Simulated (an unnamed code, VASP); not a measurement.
**RbCl in VASP and in the unnamed code**

Contents of INCAR:

```
SYSTEM = RbCl
PREC = Accurate
ENCUT = 500
EDIFF = 1E-6
ISMEAR = -1
SIGMA = 0.05
LREAL = .FALSE.
LASPH = .TRUE.
NELM = 120
ALGO = Normal
ISIF = 2
LWAVE = .FALSE.
LCHARG = .FALSE.
GGA = PS
NBANDS = 15
GGA_COMPAT = .FALSE.
```

KPOINTS

```
regular mesh
0
G
  7 7 7
  0 0 0
```

Contents of POSCAR:

```
RbCl
1.0
    0.0000000000      3.2956827511      3.2956827511
    3.2956827511      0.0000000000      3.2956827511
    3.2956827511      3.2956827511      0.0000000000
Rb Cl
1 1
Direct
    0.0000000000      0.0000000000      0.0000000000
    0.5000000000      0.5000000000      0.5000000000
```

Contents of input.yaml:

```yaml
crystal:
  lattice:
    - [0.0, 3.2956827511, 3.2956827511]
    - [3.2956827511, 0.0, 3.2956827511]
    - [3.2956827511, 3.2956827511, 0.0]
  atoms:
    - { symbol: Rb, position: [0.0, 0.0, 0.0] }
    - { symbol: Cl, position: [0.5, 0.5, 0.5] }
kpoints:
  mp_grid: { grid: [7, 7, 7] }
scf:
  occupations: { method: fermi_dirac, width: 0.05 }
hamiltonian:
  xc: pbesol
  pseudopotentials: { kind: all_electron, lapw: { basis_error: 0.001 } }
output:
  forces: true
  stress: true
  eigenvalues: true
```

Change from the starting cell: volume scaled by 1.02.

Alike in both runs: task single point; functional PBEsol; k mesh 7 × 7 × 7; occupations fermi-dirac, width 0.05 eV; no spin polarisation.

|  | VASP | unnamed code |
| --- | --- | --- |
| version | VASP 6.6.1 | unnamed code |
| potentials or method | VASP PAW PBE potentials, release 64 (Rb_sv, Cl), cutoff 500 eV | all-electron LAPW, scalar-relativistic |

|  | VASP | unnamed code | unnamed code less VASP |
| --- | --- | --- | --- |
| gap on the k mesh at the Fermi level (eV) | 4.83 | 4.83 | +0.004 |
| least direct gap on the mesh (eV) | 4.83 | 4.83 | +0.004 |
| pressure (GPa) | -0.3 | -0.3 | -0.01 |

VASP's potentials were made for PBE, not for PBEsol. The unnamed code ran all-electron here, and VASP with PAW potentials.

Cost of the runs:

- unnamed code: 4 s of wall time on 1 thread of an Arm Neoverse V1, started by `dft run input.yaml --threads 1 --pin off --max-ram 3072MiB --backend cpu --events-out ev --progress --plain --runs-dir out`.

Each run was timed once on a host shared with other jobs, which can slow it. A time includes anything else that the run computed. The unnamed code was a development build. These times show the scale of the cost.
